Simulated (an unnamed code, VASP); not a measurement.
Two plane-wave programs on Ca

```
Ca
1.0
     0.00000    2.79420    2.79420
     2.79420    0.00000    2.79420
     2.79420    2.79420    0.00000
Ca
1
Direct
  0.00000 0.00000 0.00000
```

Alike in both runs: task relaxation of cell and atoms; functional PBEsol; k mesh 18 × 18 × 18; occupations fermi-dirac, width 0.08 eV; no spin polarisation.

|  | VASP | unnamed code |
| --- | --- | --- |
| version | VASP 6.6.1 | unnamed code |
| potentials or method | VASP PAW PBE potentials, release 64 (Ca_sv) | PAW with the unnamed code's default frozen-core files, scalar-relativistic |
| plane-wave cutoff (eV) | 600 | 420 |
| valence electrons in the cell | 10 | 10 |

```csv
,VASP,unnamed code,unnamed code less VASP
relaxed volume (Å³/atom),40.69,40.59,-0.095
relaxed length of the cell vector where the two differ most in proportion (Å),3.861,3.858,-0.0030
```

VASP's potentials were made for PBE, not for PBEsol.

Run times:

- unnamed code: 8.2 s of wall time on 1 thread of an Intel Xeon 6975P-C (Granite Rapids), started by `dft run input.yaml --threads 1 --pin off --max-ram 3072MiB --backend cpu --events-out ev --progress --plain --runs-dir out`.

Each run was timed once on a host shared with other jobs, which can slow it. The unnamed code's time covers its whole relaxation, of 5 steps. The unnamed code was a development build.
